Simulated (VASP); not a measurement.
Runs of VASP 6.6.1 on Bi. The structure is that of space group R-3m (No. 166), or close to it. The cells are those of the table. 

| cell | further INCAR settings | gap on the mesh (eV) | pressure (GPa) | largest force (eV/Å) |
| --- | --- | --- | --- | --- |
| a = 4.701 Å, angles 59.4°, 2 atoms | ALGO = Fast; EDIFF = 1e-06; NBANDS = 22 | none | 0.3 | 0.16 |
| a = 4.664 Å, angles 58.3°, 2 atoms | ALGO = Fast; EDIFF = 1e-06; NBANDS = 22 | none | 2.9 | 0.35 |
| a = 4.659 Å, angles 61.6°, 2 atoms | ALGO = Fast; EDIFF = 1e-06; NBANDS = 22 | none | (c) | 0.13 |
| a = 4.912 Å, angles 55.1°, 2 atoms | ALGO = Fast; EDIFF = 1e-06; NBANDS = 22 | none | -0.3 | 0.11 |
| a = 4.782 Å, angles 58.3°, 2 atoms | ALGO = Fast; EDIFF = 1e-07; NBANDS = 22 | none | (a) | 0.02 |
| a = 4.877 Å, angles 54.1°, 2 atoms | ALGO = Fast; EDIFF = 1e-07; NBANDS = 22 | none | 2.2 | 0.09 |
| a = 4.828 Å, angles 56.2°, 2 atoms | ALGO = Fast; EDIFF = 1e-07; NBANDS = 22 | none | 0.7 | 0.05 |
| a = 4.710 Å, angles 56.1°, 2 atoms | ALGO = Fast; EDIFF = 1e-06; NBANDS = 22 | none | 4.8 | 0.43 |
| a = 4.620 Å, angles 60.6°, 2 atoms | ALGO = Fast; EDIFF = 1e-07; NBANDS = 22 | none | 1.4 | 0.28 |
| a = 4.582 Å, angles 59.5°, 2 atoms | ALGO = Fast; EDIFF = 1e-06; NBANDS = 22 | none | 4.3 | 0.48 |
| a = 4.793 Å, angles 55.1°, 2 atoms | ALGO = Fast; EDIFF = 1e-06; NBANDS = 22 | none | (b) | 0.26 |
| a = 4.843 Å, angles 53.0°, 2 atoms | ALGO = Fast; EDIFF = 1e-06; NBANDS = 22 | none | 5.3 | 0.39 |

Alike in all rows: task single point; level PBE; potentials or basis VASP PAW PBE potentials, release 64 (Bi_d); no spin polarisation; k mesh 12 × 12 × 12; cutoff (eV) 520; smearing gaussian 0.15 eV.

**Question.** Fill in the values left out.

**Answer.** (a) -0.6; (b) 3.4; (c) -0.9.

Caveats: spin-orbit coupling is left out, which moves the levels of the heavy elements; the cell stands under pressure (at least some runs).

A k mesh can miss the band edges, and the runs leave out spin-orbit coupling on Bi.

A gap of «none» marks levels without a gap at the run's occupations.

Cost: 12 timed runs behind this (PBE single point; inputs of 2 atoms) needed 2.9 to 7.1 min of wall time each (median 5 min), on one MPI rank of Intel Xeon Platinum 8488C (Sapphire Rapids) or virtual AMD Turin. Launch command: `mpirun -np 1 vasp_std > vasp.out`. The hosts were shared, so the times are rough.
